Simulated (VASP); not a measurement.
# GaP (R3m) in VASP: a series of runs

Runs on GaP. Level: PBE. Tasks: relaxation of the atoms.

Program: VASP 6.6.1. These are calculated values, not measurements. Logs are shortened: lines on timing, memory, paths and dates and some standing lists are left out, and cuts for length are marked.

### 1 The cell of the first run

It takes space group R3m (No. 160, trigonal). Conventional cell: a = 3.835 Å, b = 3.835 Å, c = 9.598 Å, α = 90.00°, β = 90.00°, γ = 120.00°. Ga (site symmetry 3m) has 4 P at 2.36 to 2.38 Å within 3.1 Å. Within 3.1 Å of P (site symmetry 3m) lie 4 Ga at 2.36 to 2.38 Å.

### 2 Relaxation of the atoms, PBE (strained cell)

File INCAR:

```
  ALGO = Normal
  EDIFF = 1E-7
  EDIFFG = -0.002
  ENCUT = 450
  GGA = PE
  GGA_COMPAT = F
  IBRION = 2
  ISIF = 2
  ISMEAR = 0
  LASPH = T
  LCHARG = F
  LREAL = F
  LWAVE = F
  NELM = 120
  NELMIN = 4
  NSW = 60
  PREC = Accurate
  SIGMA = 0.02
```

File KPOINTS:

```
k-points
0
Gamma
  9 9 9
```

File POSCAR:

```
GaP
1.0
    0.0394088078      2.7510960048      2.7510960048
    2.7510960048      0.0394088078      2.7510960048
    2.7510960048      2.7510960048      0.0394088078
Ga P
1 1
Direct
    0.0009569123      0.0009569123      0.0009569123
    0.2490430877      0.2490430877      0.2490430877
```

Potentials or basis: VASP PAW PBE potentials, release 64 (Ga_d, P).

Run with:

```bash
$ cat potpaw_PBE.64/Ga_d/POTCAR potpaw_PBE.64/P/POTCAR > POTCAR
$ mpirun -np 1 vasp_std > vasp.out
```

OUTCAR:

```text
EDIFF = 1E-7
   EDIFFG = -0.002
   ENCUT = 450
   GGA = PE
   IBRION = 2
   ISIF = 2
   ISMEAR = 0
   LASPH = T
   LREAL = F
   NELM = 120
   NELMIN = 4
   NSW = 60
   PREC = Accurate

 ion  position               nearest neighbor table
   1  0.001  0.001  0.001-   2 2.36   2 2.36   2 2.36   2 2.38
   2  0.249  0.249  0.249-   1 2.36   1 2.36   1 2.36   1 2.38

  LATTYP: Found a trigonal (rhomboedric) cell.
 ALAT       =     3.8908368649
 COS(alpha) =     0.5142720024

  Lattice vectors:

 A1 = (   0.0394088078,   2.7510960048,   2.7510960048)
 A2 = (   2.7510960048,   0.0394088078,   2.7510960048)
 A3 = (   2.7510960048,   2.7510960048,   0.0394088078)

Analysis of symmetry for initial positions (statically):
=====================================================================
 Subroutine PRICEL returns:
 Original cell was already a primitive cell.

 Routine SETGRP: Setting up the symmetry group for a
 trigonal (rhombohedral) supercell.

 Subroutine GETGRP returns: Found  6 space group operations
 (whereof  6 operations were pure point group operations)
 out of a pool of 12 trial point group operations.

The static configuration has the point symmetry C_3v.

Analysis of symmetry for dynamics (positions and initial velocities):
=====================================================================
 Subroutine PRICEL returns:
 Original cell was already a primitive cell.

 Routine SETGRP: Setting up the symmetry group for a
 trigonal (rhombohedral) supercell.

 Subroutine GETGRP returns: Found  6 space group operations
 (whereof  6 operations were pure point group operations)
 out of a pool of 12 trial point group operations.

The dynamic configuration has the point symmetry C_3v.

 Subroutine INISYM returns: Found  6 space group operations
 (whereof  6 operations are pure point group operations),
 and found     1 'primitive' translations

----------------------------------------------------------------------------------------

                                     Primitive cell

  volume of cell :      40.7488

  direct lattice vectors                    reciprocal lattice vectors
     0.039408808  2.751096005  2.751096005    -0.185698308  0.183075790  0.183075790
     2.751096005  0.039408808  2.751096005     0.183075790 -0.185698308  0.183075790
     2.751096005  2.751096005  0.039408808     0.183075790  0.183075790 -0.185698308

  length of vectors
     3.890836865  3.890836865  3.890836865     0.318617877  0.318617877  0.318617877

  position of ions in fractional coordinates (direct lattice)
     0.000956912  0.000956912  0.000956912
     0.249043088  0.249043088  0.249043088

  ion indices of the primitive-cell ions
   primitive index   ion index
                 1           1
                 2           2

----------------------------------------------------------------------------------------

 KPOINTS: k-points

Automatic generation of k-mesh.
 Grid dimensions read from file:
 generate k-points for:    9    9    9

 Generating k-lattice:

  Cartesian coordinates                     Fractional coordinates (reciprocal lattice)
    -0.020633145  0.020341754  0.020341754     0.111111111  0.000000000  0.000000000
     0.020341754 -0.020633145  0.020341754     0.000000000  0.111111111  0.000000000
     0.020341754  0.020341754 -0.020633145     0.000000000  0.000000000  0.111111111

  Length of vectors
     0.035401986  0.035401986  0.035401986

  Shift w.r.t. Gamma in fractional coordinates (k-lattice)
     0.000000000  0.000000000  0.000000000

 Subroutine IBZKPT returns following result:
 ===========================================

 Found     85 irreducible k-points:

 Following reciprocal coordinates:
            Coordinates               Weight
  0.000000  0.000000  0.000000      1.000000
  0.111111  0.000000  0.000000      6.000000
  0.222222 -0.000000 -0.000000      6.000000
  0.333333 -0.000000 -0.000000      6.000000
  0.444444 -0.000000 -0.000000      6.000000
  0.111111  0.111111 -0.000000      6.000000
[... 16 lines left out ...]
 -0.333333  0.333333  0.000000      6.000000
  0.444444  0.444444 -0.000000      6.000000
 [... further k-points ...]
   k-points           NKPTS =     85   k-points in BZ     NKDIM =     85   number of bands    NBANDS=     13
   number of dos      NEDOS =    301   number of ions     NIONS =      2
   total plane-waves  NPLWV =  21952
   dimension x,y,z NGX =    28 NGY =   28 NGZ =   28
   dimension x,y,z NGXF=    56 NGYF=   56 NGZF=   56
   ions per type =               1   1
   NGX,Y,Z   is equivalent  to a cutoff of  11.96, 11.96, 11.96 a.u.
   NGXF,Y,Z  is equivalent  to a cutoff of  23.93, 23.93, 23.93 a.u.
 SYSTEM =  unknown system
   PREC   = accura    normal or accurate (medium, high low for compatibility)
   ISTART =      0    job   : 0-new  1-cont  2-samecut
   ICHARG =      2    charge: 1-file 2-atom 10-const
   ISPIN  =      1    spin polarized calculation?
   LNONCOLLINEAR =      F non collinear calculations
   LSORBIT =      F    spin-orbit coupling
   LASPH  =      T    aspherical Exc in radial PAW
   ENCUT  =  450.0 eV  33.07 Ry    5.75 a.u.   6.73  6.73  6.73*2*pi/ulx,y,z
   NELM   =    120;   NELMIN=  4; NELMDL= -5     # of ELM steps
   EDIFF  = 0.1E-06   stopping-criterion for ELM
   LREAL  =      F    real-space projection
   EDIFFG = -.2E-02   stopping-criterion for IOM
   NSW    =     60    number of steps for IOM
   IBRION =      2    ionic relax: 0-MD 1-quasi-New 2-CG
   NFREE  =      1    steps in history (QN), initial steepest desc. (CG)
   ISIF   =      2    stress and relaxation
   ISYM   =      2    0-nonsym 1-usesym 2-fastsym
   POTIM  = 0.5000    time-step for ionic-motion
   TEBEG  =    0.0;   TEEND  =   0.0 temperature during run
   PSTRESS=    0.0 pullay stress
   NELECT =      18.0000    total number of electrons
   NUPDOWN=      -1.0000    fix difference up-down
   EMIN   =  10.00;   EMAX   =-10.00  energy-range for DOS
   EFERMI =   0.00;   METHOD = LEGACY
   ISMEAR =     0;   SIGMA  =   0.02  broadening in eV -4-tet -1-fermi 0-gaus
   EFERMI_NEDOS =   21; number of points for ismear=-14 and -15
   IALGO  =     38    algorithm
   IMIX   =      4    mixing-type and parameters
     AMIX     =   0.40;   BMIX     =  1.00
     AMIX_MAG =   1.60;   BMIX_MAG =  1.00
  volume/ion in A,a.u.               =      20.37       137.49
  Fermi-wavevector in a.u.,A,eV,Ry     =   1.246793  2.356096 21.150143  1.554492
  Thomas-Fermi vector in A             =   2.380954
   LORBIT       =      0    0 simple, 1 ext, 2 COOP (PROOUT), +10 PAW based schemes
   GGA     = PE    functional components
   LHFCALC =     F    Hartree Fock is set to
   AEXX    =    0.0000 exact exchange contribution
   IVDW    =     0    specifies the selected vdW correction
   LEPSILON=     F    determine dielectric tensor
   LRPA    =     F    only Hartree local field effects (RPA)
 conjugate gradient relaxation of ions
 non-spin polarized calculation
 Gauss-broadening in eV      SIGMA  =   0.02
  energy-cutoff  :      450.00
  volume of cell :       40.75
 maximum number of plane-waves:       905
   NGX = 13   NGY = 13   NGZ = 13

 number of electron      18.0000010 magnetization

 Free energy of the ion-electron system (eV)
  ---------------------------------------------------
  ext. energy  EPLUGINS =         0.00000000
  ---------------------------------------------------
  free energy    TOTEN  =        -9.11529820 eV

  energy without entropy =       -9.11529820  energy(sigma->0) =       -9.11529820

 E-fermi :   4.7305     XC(G=0):  -9.8036

 val. band max:        4.6416590156   @ k =   0.0000   0.0000   0.0000
 cond. band min:       6.1653931618   @ k =   0.4444   0.4444  -0.0000
 fundamental gap:      1.5237341462
 Fermi energy:         4.7304928047

 k-point     1 :       0.0000    0.0000    0.0000
  band No.  band energies     occupation
      1      -9.9558      2.00000
      2      -9.9558      2.00000
      3      -9.9546      2.00000
      4      -9.8577      2.00000
      5      -9.8577      2.00000
      6      -7.8572      2.00000
      7       4.4708      2.00000
      8       4.6417      2.00000
      9       4.6417      2.00000
     10       6.3300      0.00000
     11       8.3413      0.00000
     12       8.5619      0.00000
     13       8.5619      0.00000

 k-point     2 :       0.1111    0.0000    0.0000
  band No.  band energies     occupation
      1      -9.9667      2.00000
      2      -9.9520      2.00000
      3      -9.9509      2.00000
      4      -9.8580      2.00000
      5      -9.8577      2.00000
      6      -7.6962      2.00000
      7       3.2484      2.00000
      8       4.3080      2.00000
      9       4.4493      2.00000
     10       6.9098      0.00000
     11       8.6460      0.00000
     12       8.8450      0.00000
     13       8.9712      0.00000

 k-point     3 :       0.2222   -0.0000   -0.0000
  band No.  band energies     occupation
      1      -9.9923      2.00000
      2      -9.9433      2.00000
      3      -9.9422      2.00000
      4      -9.8576      2.00000
      5      -9.8564      2.00000
      6      -7.2338      2.00000
      7       1.2493      2.00000
      8       3.9331      2.00000
      9       4.0568      2.00000
     10       6.7473      0.00000
     11       9.1439      0.00000
     12       9.3160      0.00000
     13      10.5040      0.00000
[... 305 lines left out ...]
 k-point    23 :      -0.3333    0.3333    0.0000
  band No.  band energies     occupation
      1     -10.0477      2.00000
      2      -9.9190      2.00000
      3      -9.9051      2.00000
      4      -9.8674      2.00000
      5      -9.8515      2.00000
      6      -5.1241      2.00000
      7      -1.7234      2.00000
      8       0.5900      2.00000
      9       2.5883      2.00000
     10       6.9964      0.00000
     11      10.5975      0.00000
     12      11.8836      0.00000
     13      12.2629      0.00000

 k-point    24 :       0.4444    0.4444   -0.0000
  band No.  band energies     occupation
      1     -10.0678      2.00000
      2      -9.8953      2.00000
      3      -9.8925      2.00000
      4      -9.8906      2.00000
      5      -9.8370      2.00000
      6      -5.1260      2.00000
      7      -1.8726      2.00000
      8       1.8950      2.00000
      9       2.0648      2.00000
     10       6.1654      0.00000
     11       6.6398      0.00000
     12      14.6137      0.00000
     13      14.6277      0.00000

 [... further k-points ...]

------------------------ aborting loop because EDIFF is reached ----------------------------------------

  FORCE on cell =-STRESS in cart. coord.  units (eV):
  Direction    XX          YY          ZZ          XY          YZ          ZX
  --------------------------------------------------------------------------------------
  -------------------------------------------------------------------------------------
  Total        0.4672446      0.4672446      0.4672446     -0.2475644     -0.2475644     -0.2475644
  in kB       18.3713230     18.3713230     18.3713230     -9.7338417     -9.7338417     -9.7338417
  external PRESSURE =      18.3713230 kB  Pullay stress =       0.0000000 kB

 VOLUME and BASIS-vectors are now :
 -----------------------------------------------------------------------------
  energy-cutoff  :      450.00
  volume of cell :       40.75
      direct lattice vectors                 reciprocal lattice vectors
     0.039408808  2.751096005  2.751096005    -0.185698308  0.183075790  0.183075790
     2.751096005  0.039408808  2.751096005     0.183075790 -0.185698308  0.183075790
     2.751096005  2.751096005  0.039408808     0.183075790  0.183075790 -0.185698308

 POSITION                                       TOTAL-FORCE (eV/Angst)
 -----------------------------------------------------------------------------------
      0.00530      0.00530      0.00530         0.000562      0.000562      0.000562
      1.38010      1.38010      1.38010        -0.000562     -0.000562     -0.000562
 -----------------------------------------------------------------------------------
    total drift:                                0.000136      0.000136      0.000136

  FREE ENERGIE OF THE ION-ELECTRON SYSTEM (eV)
  ---------------------------------------------------
  free  energy   TOTEN  =        -9.1152982002 eV

  energy  without entropy=       -9.1152982002  energy(sigma->0) =       -9.11529820

 reached required accuracy - stopping structural energy minimisation
```

It took 24 s on 1 thread of Oxide Virtual Turin-like, shared host; peak memory 0.14 GiB.

Results:

| Property | Result |
| --- | --- |
| Free energy | -9.1153 eV |
| Pressure after relaxing | 1.8 GPa |
| Band gap on the k mesh | 1.52 eV (least direct gap 1.69 eV) |

Final structure:
```yaml
crystal:
  lattice:
    - [0.03941, 2.75110, 2.75110]
    - [2.75110, 0.03941, 2.75110]
    - [2.75110, 2.75110, 0.03941]
  atoms:
    - { symbol: Ga, position: [0.00096, 0.00096, 0.00096] }
    - { symbol: P, position: [0.24904, 0.24904, 0.24904] }
```

Levels at points of the mesh, in eV from the valence-band top:
| k point | band 6 | band 7 | band 8 | band 9 | band 10 | band 11 | band 12 | band 13 |
| --- | --- | --- | --- | --- | --- | --- | --- | --- |
| (0.00, 0.00, 0.00) | -12.50 | -0.17 | 0.00 | 0.00 | 1.69 | 3.70 | 3.92 | 3.92 |

Caveat: the cell differs from its parent crystal (strained cell). A k mesh can miss the band edges.

### 3 Relaxation of the atoms, PBE (strained cell)

File INCAR:

```
SYSTEM = GaP
PREC     = Accurate       ! precision mode
ENCUT    = 450            ! plane-wave cutoff, eV
EDIFF    = 1E-7           ! SCF threshold, eV
ISMEAR   = 0              ! smearing method
SIGMA    = 0.02           ! smearing width, eV
LREAL    = .False.        ! projectors in reciprocal space
LASPH    = .True.         ! aspherical terms in the spheres
NELM     = 120            ! most SCF steps
ALGO     = Normal         ! electronic algorithm
ISIF     = 2              ! what is computed and relaxed
LWAVE    = .False.        ! write WAVECAR
LCHARG   = .False.        ! write CHGCAR
GGA      = PE             ! functional
IBRION   = 2              ! ionic algorithm
NSW      = 60             ! ionic steps
EDIFFG   = -0.002         ! ionic threshold
GGA_COMPAT= .False.      
NELMIN   = 4
```

File KPOINTS:

```
regular mesh
0
Gamma
  9 9 9
  0 0 0
```

File POSCAR:

```
GaP
1.0
    0.0440477108      2.7557349078      2.7557349078
    2.7557349078      0.0440477108      2.7557349078
    2.7557349078      2.7557349078      0.0440477108
Ga P
1 1
Direct
    0.0000000000      0.0000000000      0.0000000000
    0.2500000000      0.2500000000      0.2500000000
```

Potentials or basis: VASP PAW PBE potentials, release 64 (Ga_d, P).

Run with:

```bash
$ cat potpaw_PBE.64/Ga_d/POTCAR potpaw_PBE.64/P/POTCAR > POTCAR
$ mpirun -np 1 vasp_std > vasp.out
```

Wall time 44 s (1 thread of Oxide Virtual Turin-like, shared host); peak memory 0.15 GiB.

Results (log left out):

- Free energy: -9.1152 eV
- Energy gained by relaxing: 1.0 meV/atom
- Ionic steps: 3
- Pressure after relaxing: 1.6 GPa
- Band gap on the k mesh: 1.51 eV (least direct gap 1.65 eV)

Stress tensor (GPa, compression positive):
```
 1.62 -1.08 -1.08
-1.08  1.62 -1.08
-1.08 -1.08  1.62
```

The path:
| step | energy change (eV) | largest force (eV/Å) | pressure (GPa) |
| --- | --- | --- | --- |
| 1 | 0.0000 | 0.1869 | 1.69 |
| 2 | -0.0019 | 0.0224 | 1.64 |
| 3 | -0.0019 | 0.0001 | 1.62 |

Final structure:
```yaml
crystal:
  lattice:
    - [0.04405, 2.75573, 2.75573]
    - [2.75573, 0.04405, 2.75573]
    - [2.75573, 2.75573, 0.04405]
  atoms:
    - { symbol: Ga, position: [0.00106, 0.00106, 0.00106] }
    - { symbol: P, position: [0.24894, 0.24894, 0.24894] }
```

Levels at points of the mesh, in eV from the valence-band top:
| k point | band 7 | band 8 | band 9 | band 10 | band 11 | band 12 |
| --- | --- | --- | --- | --- | --- | --- |
| (0.00, 0.00, 0.00) | -0.19 | 0.00 | 0.00 | 1.65 | 3.68 | 3.92 |

Caveat: the cell differs from its parent crystal (strained cell). A k mesh can miss the band edges.
